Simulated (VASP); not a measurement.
## ScAl: single point with PBEsol

ScAl:

```xyz
4
Lattice="1.5938 -5.4250 0.0000 1.5938 5.4250 0.0000 0.0000 0.0000 4.2734" Properties=species:S:1:pos:R:3 pbc="T T T"
Sc    1.5938   -3.6408    1.0683
Sc    1.5938    3.6408    3.2050
Al    1.5938   -0.7452    1.0683
Al    1.5938    0.7452    3.2050
```

- Program: VASP 6.6.1
- Task: single point
- Functional: PBEsol
- Potentials or basis: VASP PAW PBE potentials, release 64 (Sc_sv, Al)
- Cutoff: 520 eV
- k mesh: 14 × 14 × 10
- Occupations: gaussian, width 0.1 eV
- Spin: no spin polarisation
- Dipole correction: no
- Further INCAR settings: ALGO = Fast; EDIFF = 1e-06; NBANDS = 22

```yaml
Pressure: 5.5 GPa
Largest_force: 0.011 eV/Å
Band_gap_on_the_k_mesh: zero (bands 14 and 15 overlap by 1.58 eV)
```

Forces on the atoms (eV/Å):
```
Sc   0.000  0.011  0.000
Sc   0.000 -0.011  0.000
Al   0.000  0.001  0.000
Al   0.000 -0.001  0.000
```

Levels at points of the mesh, in eV from the Fermi level:
| k point | band 10 | band 11 | band 12 | band 13 | band 14 | band 15 | band 16 | band 17 | band 18 | band 19 |
| --- | --- | --- | --- | --- | --- | --- | --- | --- | --- | --- |
| (0.00, 0.00, 0.00) | -4.28 | -2.53 | -1.51 | -1.14 | 0.71 | 1.08 | 1.65 | 2.08 | 2.27 | 2.49 |
| (0.50, 0.00, 0.00) | -3.99 | -2.05 | -1.74 | -1.20 | -0.32 | -0.10 | 0.21 | 1.39 | 1.70 | 2.45 |
| (0.50, 0.50, 0.00) | -5.80 | -1.73 | -1.72 | -0.51 | -0.36 | 1.06 | 2.09 | 2.23 | 2.37 | 2.69 |
| (0.00, 0.00, 0.50) | -6.54 | -1.83 | -1.83 | -1.18 | -1.18 | 1.76 | 1.76 | 1.81 | 1.81 | 2.58 |
| (0.50, 0.00, 0.50) | -4.30 | -2.21 | -2.21 | -1.51 | -1.51 | 0.05 | 0.05 | 2.43 | 2.43 | 2.91 |
| (0.50, 0.50, 0.50) | -6.12 | -3.53 | -3.53 | 0.35 | 0.35 | 1.59 | 1.59 | 2.10 | 2.10 | 2.32 |

It took 32 min on 1 thread of Oxide Virtual Turin-like Processor (shared host), peak memory 0.57 GiB.

Caveat: the cell stands under pressure; the PAW data sets were made with another functional, which shifts forces and pressure a little.
